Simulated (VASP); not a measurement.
# H4C in VASP: further runs, part 2 of 3

VASP 6.6.1. Earlier steps stand in the parts before.

## 3. Single point, PBE+D3(BJ)

Input file INCAR:

```
PREC = Accurate
ENCUT = 520
EDIFF = 1E-6
ISMEAR = -1
SIGMA = 0.05
LREAL = Auto
LASPH = True
NELM = 120
ALGO = Normal
ISIF = 2
LWAVE = False
LCHARG = False
GGA = PE
IVDW = 12
NBANDS = 58
GGA_COMPAT = False
```

Input file KPOINTS:

```
regular mesh
0
Gamma
  1 1 1
```

Input file POSCAR:

```
H4C
1.0
    7.9581140000      0.0000000000      0.0000000000
    0.0000000000      7.9581140000      0.0000000000
    0.0000000000      0.0000000000      7.9581140000
C H
8 32
Direct
    0.2879953718      0.4877663225      0.1090208057
    0.6362562788      0.1505256145      0.4440876318
    0.9009169761      0.7917076835      0.3242728114
    0.6202977238      0.2245632571      0.8835887498
    0.9644244855      0.6814302987      0.8592111146
    0.3314478782     -0.0251441485      0.2052119384
    0.3877426234      0.8744282879      0.6680225993
    0.1980368716      0.4085515739      0.5138152080
    0.3887101894      0.4657510561      0.1931487787
    0.1608295634      0.4525821068      0.1709324596
    0.3073969536      0.4314464457     -0.0085321723
    0.2640575393      0.6189029210      0.0955628432
    0.7417460971      0.2258072704      0.4708150700
    0.5201358010      0.2057648332      0.5020661931
    0.6538358209      0.0231964508      0.4780780974
    0.6256004878      0.1425212054      0.3018554396
    0.9458648117      0.8052661724      0.4442635529
    0.8430389411      0.6665775333      0.3003852420
    0.9765379084      0.8235745303      0.2208940460
    0.7942208418      0.8843426973      0.3283943909
    0.6987962223      0.2945295833      0.7961308421
    0.6760898374      0.2140205581      1.0060675180
    0.6247962771      0.1130921221      0.8176057795
    0.4929559943      0.2822528051      0.8787132228
    1.0773029891      0.7113620137      0.9130806621
    0.8804347362      0.6391087134      0.9572996818
    0.9732079736      0.5655611367      0.7721930095
    0.9030154632      0.7924113678      0.8079426859
    0.3735809766     -0.1157686356      0.2892645167
    0.2037291750     -0.0659327072      0.2153902294
    0.3922914399     -0.0492076389      0.0830347492
    0.3444911696      0.1059296210      0.2483628659
    0.4646327007      0.9266768483      0.5795971257
    0.2910362933      0.8153062396      0.6226475268
    0.3359087342      0.9658444199      0.7497882036
    0.4462112506      0.7857389326      0.7529547830
    0.2595715518      0.4972786266      0.6026553528
    0.1404101525      0.3085530064      0.5906047589
    0.2898928063      0.3571323557      0.4258546686
    0.0860128417      0.4500689485      0.4320998669
```

Potentials or basis: VASP PAW PBE potentials, release 64 (C, H).

Launch:

```console
> cat potpaw_PBE.64/C/POTCAR potpaw_PBE.64/H/POTCAR > POTCAR
> mpirun -np 1 vasp_gam > vasp.out
```

OUTCAR:

```text
PREC = Accurate
   ENCUT = 520
   EDIFF = 1E-6
   ISMEAR = -1
   LREAL = Auto
   LASPH = True
   NELM = 120
   ISIF = 2
   GGA = PE
   IVDW = 12
 IVDW          = 12

 ion  position               nearest neighbor table
   1  0.288  0.488  0.109-  11 1.05   9 1.06  12 1.07  10 1.16
   2  0.636  0.151  0.444-  13 1.05  15 1.06  14 1.12  16 1.14
   3  0.901  0.792  0.324-  17 1.03  19 1.05  18 1.11  20 1.12
   4  0.620  0.225  0.884-  23 1.03  22 1.07  21 1.09  24 1.11
   5  0.964  0.681  0.859-  25 1.02  26 1.08  28 1.09  27 1.16
   6  0.331  0.975  0.205-  29 1.04  30 1.07  31 1.10  32 1.10
   7  0.388  0.874  0.668-  34 0.97  33 1.02  35 1.06  36 1.08
   8  0.198  0.409  0.514-  39 1.09  38 1.10  37 1.11  40 1.15
   9  0.389  0.466  0.193-   1 1.06
  10  0.161  0.453  0.171-   1 1.16
  11  0.307  0.431  0.991-   1 1.05
  12  0.264  0.619  0.096-   1 1.07
  13  0.742  0.226  0.471-   2 1.05
  14  0.520  0.206  0.502-   2 1.12
[... 24 lines left out ...]
  39  0.290  0.357  0.426-   8 1.09
  40  0.086  0.450  0.432-   8 1.15

  LATTYP: Found a simple cubic cell.
 ALAT       =     7.9581140000

  Lattice vectors:

 A1 = (   7.9581140000,   0.0000000000,   0.0000000000)
 A2 = (   0.0000000000,   7.9581140000,   0.0000000000)
 A3 = (   0.0000000000,   0.0000000000,   7.9581140000)

Analysis of symmetry for initial positions (statically):
=====================================================================
 Subroutine PRICEL returns:
 Original cell was already a primitive cell.

 Routine SETGRP: Setting up the symmetry group for a
 simple cubic supercell.

 Subroutine GETGRP returns: Found  1 space group operations
 (whereof  1 operations were pure point group operations)
 out of a pool of 48 trial point group operations.

The static configuration has the point symmetry C_1 .

Analysis of symmetry for dynamics (positions and initial velocities):
=====================================================================
 Subroutine PRICEL returns:
 Original cell was already a primitive cell.

[... 183 lines left out ...]
   LORBIT       =      0    0 simple, 1 ext, 2 COOP (PROOUT), +10 PAW based schemes
   GGA     = PE    functional components
   LHFCALC =     F    Hartree Fock is set to
   AEXX    =    0.0000 exact exchange contribution
   IVDW    =    12    specifies the selected vdW correction
   LEPSILON=     F    determine dielectric tensor
   LRPA    =     F    only Hartree local field effects (RPA)
 non-spin polarized calculation
  energy-cutoff  :      520.00
  volume of cell :      504.00
 maximum number of plane-waves:      6759
 NGX is ok and might be reduce to    60

 number of electron      63.9999996 magnetization

 Free energy of the ion-electron system (eV)
  ---------------------------------------------------
  ext. energy  EPLUGINS =         0.00000000
  ---------------------------------------------------
  free energy    TOTEN  =      -189.92071937 eV

  energy without entropy =     -189.92071937  energy(sigma->0) =     -189.92071937

 E-fermi :  -5.0013     XC(G=0):  -5.4545

 val. band max:       -6.2692108570   @ k =   0.0000   0.0000   0.0000
 cond. band min:       0.5326768647   @ k =   0.0000   0.0000   0.0000
 fundamental gap:      6.8018877217
 Fermi energy:        -5.0012909693

 k-point     1 :       0.0000    0.0000    0.0000
  band No.  band energies     occupation
      1     -15.5972      2.00000
      2     -15.3168      2.00000
      3     -15.1965      2.00000
      4     -15.1776      2.00000
      5     -15.0760      2.00000
      6     -14.9895      2.00000
[... 36 lines left out ...]
     43       3.7589      0.00000
     44       3.9684      0.00000
 [bands above 44 left out]

------------------------ aborting loop because EDIFF is reached ----------------------------------------

 Edisp (eV)   -1.06088

 E8    (eV) :    -0.2213

  FORCE on cell =-STRESS in cart. coord.  units (eV):
  Direction    XX          YY          ZZ          XY          YZ          ZX
  --------------------------------------------------------------------------------------
  -------------------------------------------------------------------------------------
  Total       8.19143     7.20738     8.42351     4.07705    -1.53652     4.26603
  in kB      26.03992    22.91172    26.77769    12.96063    -4.88447    13.56139
  external pressure =       25.24 kB  Pullay stress =        0.00 kB

 VOLUME and BASIS-vectors are now :
 -----------------------------------------------------------------------------
  energy-cutoff  :      520.00
  volume of cell :      504.00
      direct lattice vectors                 reciprocal lattice vectors
     7.958114000  0.000000000  0.000000000     0.125657913  0.000000000  0.000000000
     0.000000000  7.958114000  0.000000000     0.000000000  0.125657913  0.000000000
     0.000000000  0.000000000  7.958114000     0.000000000  0.000000000  0.125657913

 POSITION                                       TOTAL-FORCE (eV/Angst)
 -----------------------------------------------------------------------------------
      2.29190      3.88170      0.86760        -2.924517      0.231579      1.539423
      5.06340      1.19790      3.53410        -1.754614      0.587482     -2.018812
      7.16960      6.30050      2.58060        -3.685935     -0.177596     -1.265326
      4.93640      1.78710      7.03170        -0.403618      2.063313     -0.431649
      7.67500      5.42290      6.83770        -2.465840     -2.107404     -1.560971
      2.63770      7.75801      1.63310        -0.185602      0.915390     -0.935173
[... 32 lines left out ...]
      2.30700      2.84210      3.38900         0.082368     -0.169593      0.207362
      0.68450      3.58170      3.43870         1.352881      0.388725      1.096372
 -----------------------------------------------------------------------------------
    total drift:                                0.018313      0.003910     -0.007734

  FREE ENERGIE OF THE ION-ELECTRON SYSTEM (eV)
  ---------------------------------------------------
  free  energy   TOTEN  =      -190.9815956587 eV

  energy  without entropy=     -190.9815956587  energy(sigma->0) =     -190.98159566
```

OSZICAR:

```text
N       E                     dE             d eps       ncg     rms          rms(c)
DAV:   1     0.352418482274E+03    0.35242E+03   -0.27373E+04   116   0.910E+02
DAV:   2    -0.156355444629E+03   -0.50877E+03   -0.48494E+03   150   0.206E+02
DAV:   3    -0.215996489604E+03   -0.59641E+02   -0.59255E+02   160   0.729E+01
DAV:   4    -0.217868841375E+03   -0.18724E+01   -0.18690E+01   152   0.156E+01
DAV:   5    -0.217913962963E+03   -0.45122E-01   -0.45113E-01   160   0.229E+00    0.256E+01
DAV:   6    -0.193672367141E+03    0.24242E+02   -0.42928E+01   128   0.195E+01    0.120E+01
DAV:   7    -0.190666346643E+03    0.30060E+01   -0.78466E+00   144   0.852E+00    0.703E+00
DAV:   8    -0.189980131922E+03    0.68621E+00   -0.18947E+00   152   0.437E+00    0.250E+00
DAV:   9    -0.189904468980E+03    0.75663E-01   -0.20043E-01   136   0.137E+00    0.822E-01
DAV:  10    -0.189918386231E+03   -0.13917E-01   -0.57779E-02   136   0.770E-01    0.222E-01
DAV:  11    -0.189920764857E+03   -0.23786E-02   -0.26372E-03   120   0.249E-01    0.147E-01
DAV:  12    -0.189920834722E+03   -0.69865E-04   -0.17129E-03   136   0.208E-01    0.722E-02
DAV:  13    -0.189920816112E+03    0.18610E-04   -0.66195E-04   120   0.105E-01    0.583E-02
DAV:  14    -0.189920735152E+03    0.80960E-04   -0.12823E-04   128   0.444E-02    0.118E-02
DAV:  15    -0.189920723880E+03    0.11271E-04   -0.20182E-05   120   0.266E-02    0.931E-03
DAV:  16    -0.189920721005E+03    0.28752E-05   -0.10503E-05   152   0.160E-02    0.611E-03
DAV:  17    -0.189920719802E+03    0.12030E-05   -0.24161E-06   120   0.602E-03    0.280E-03
DAV:  18    -0.189920719370E+03    0.43214E-06   -0.10109E-06    88   0.357E-03
   1 F= -.19098160E+03 E0= -.19098160E+03  d E =-.278960E-10
```

Wall time 70 s (1 thread of Intel Xeon 8481C, shared host); peak memory 0.5 GiB.

Results:

```
Free energy                : -190.9816 eV
Pressure                   : 2.5 GPa
Largest force              : 5.847 eV/Å
Band gap on the k mesh     : 6.80 eV
Dispersion energy per atom : -0.027 eV
```

Forces in eV/Å, atoms in the order of the input:
```
C   -2.925  0.232  1.539
C   -1.755  0.587 -2.019
C   -3.686 -0.178 -1.265
C   -0.404  2.063 -0.432
C   -2.466 -2.107 -1.561
C   -0.186  0.915 -0.935
C    2.138  0.672  3.765
C   -1.340 -0.229 -0.259
H    0.895 -0.221  0.747
H    1.592 -0.317 -0.847
H    0.055 -0.759 -1.349
H    0.446  1.164 -0.341
H    1.264  0.757  0.514
H    0.716 -0.432 -0.460
H    0.247 -0.974  0.795
H   -0.171  0.403  1.142
H    1.725 -0.164  2.265
H    0.320  0.375  0.300
H    1.213  0.383 -0.837
H    0.416 -0.582 -0.501
H    0.390  0.909  0.300
H    0.084  0.117  0.521
H   -0.517 -2.632 -0.665
H    0.558 -0.437  0.299
H    2.528  0.594  0.926
H   -0.284 -0.177  0.605
H    0.061  1.673  0.568
H    0.086  0.038 -0.616
H    1.761 -0.982  1.678
H   -1.266  0.378 -0.927
H   -0.444  0.229  0.141
H    0.075 -0.532 -0.075
H    1.613  0.867 -1.703
H   -4.428 -2.756 -2.644
H   -0.323  1.289  0.677
H    0.765 -0.314  0.087
H   -0.589  0.093 -0.707
H    0.399 -0.163 -0.031
H    0.082 -0.170  0.207
H    1.353  0.389  1.096
```

Levels at points of the mesh, in eV from the valence-band top:
| k point | band 29 | band 30 | band 31 | band 32 | band 33 | band 34 | band 35 | band 36 |
| --- | --- | --- | --- | --- | --- | --- | --- | --- |
| (0.00, 0.00, 0.00) | -0.40 | -0.27 | -0.13 | 0.00 | 6.80 | 8.66 | 8.82 | 9.00 |

Caveat: the k points lie up to 0.79 Å⁻¹ apart.

[end of part 2 of 3]
